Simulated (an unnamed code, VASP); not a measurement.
## AlN in VASP and in the unnamed code

```
CELL_PARAMETERS angstrom
3.11100 0.00000 0.00000
-1.55550 2.69421 0.00000
0.00000 0.00000 4.97800
ATOMIC_POSITIONS crystal
Al 0.33333 0.66667 0.00000
Al 0.66667 0.33333 0.50000
N 0.33333 0.66667 0.38500
N 0.66667 0.33333 0.88500
```

Alike in both runs: task single point; functional PBE; k mesh 12 × 12 × 6; occupations gaussian, width 0.05 eV; no spin polarisation.

```csv
,VASP,unnamed code
version,VASP 6.6.1,unnamed code
potentials or method,"VASP PAW PBE potentials, release 64 (Al, N)","scalar-relativistic, plane waves, PAW"
plane-wave cutoff (eV),600,420
valence electrons in the cell,16,16
```

```csv
,VASP,unnamed code,unnamed code less VASP
gap on the k mesh at the Fermi level (eV),4.16,4.15,-0.011
pressure (GPa),3.7,4.0,+0.37
"traceless stress, the component that is largest in VASP (GPa)",-1.20,-1.24,-0.038
rms of the force components (eV/Å),0.105,0.104,-0.0008
```

Atom by atom the forces differ by 0.001 eV/Å (rms over components). The functional is the same, so the differences come from potentials, cutoffs and numerics.

How long it took:

- unnamed code: 4.1 s of wall time on 2 threads of an Intel Xeon at 2.5 GHz (Skylake/Cascade Lake), started by `dft run input.yaml --threads 2 --pin off --max-ram 5120MiB --backend cpu --events-out ev --progress --plain --runs-dir out`.

Each run was timed once on a shared host, so it is rough. A time includes anything else that the run computed. The unnamed code was a development build.
